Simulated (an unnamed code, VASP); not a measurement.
# Al2Tl: VASP beside the unnamed code

```xyz
6
Lattice="0.0000 4.0199 4.0199 4.0199 0.0000 4.0199 4.0199 4.0199 0.0000" Properties=species:S:1:pos:R:3 pbc="T T T"
Tl    1.0050    1.0050    1.0050
Tl   -1.0050   -1.0050   -1.0050
Al    4.0199    4.0199    4.0199
Al    2.0099    2.0099    4.0199
Al    2.0099    4.0199    2.0099
Al    4.0199    2.0099    2.0099
```

Alike in both runs: task electric field gradients; functional r2SCAN; k mesh 7 × 7 × 7; occupations fermi-dirac, width 0.05 eV; no spin polarisation.

```csv
,VASP,unnamed code
version,VASP 6.6.1,unnamed code
potentials or method,"VASP PAW PBE potentials, release 64 (Tl_d, Al)","PAW with the unnamed code's default frozen-core files, scalar-relativistic"
plane-wave cutoff (eV),520,500
valence electrons in the cell,38,38
```

|  | VASP | unnamed code | unnamed code less VASP |
| --- | --- | --- | --- |
| pressure (GPa) | -0.1 | 0.0 | +0.10 |
| size of Vzz on the site where it differs most (V/Å²) | 14.9 | 14.8 | -0.15 |

VASP's potentials were made for PBE, not for r2SCAN. With one functional, cell and mesh, what is left measures potentials, basis and numerics.

Neither program's run includes spin-orbit coupling.

Run times:

- unnamed code: 17 s of wall time on 2 threads of an Intel Xeon Platinum 8488C (Sapphire Rapids), started by `dft run input.yaml --threads 2 --pin off --max-ram 5120MiB --backend cpu --events-out ev --progress --plain --runs-dir out`.

Each time is that of a single run on a host shared with other jobs, which can slow it. A time includes anything else that the run computed. The unnamed code was a development build. These times show the scale of the cost.
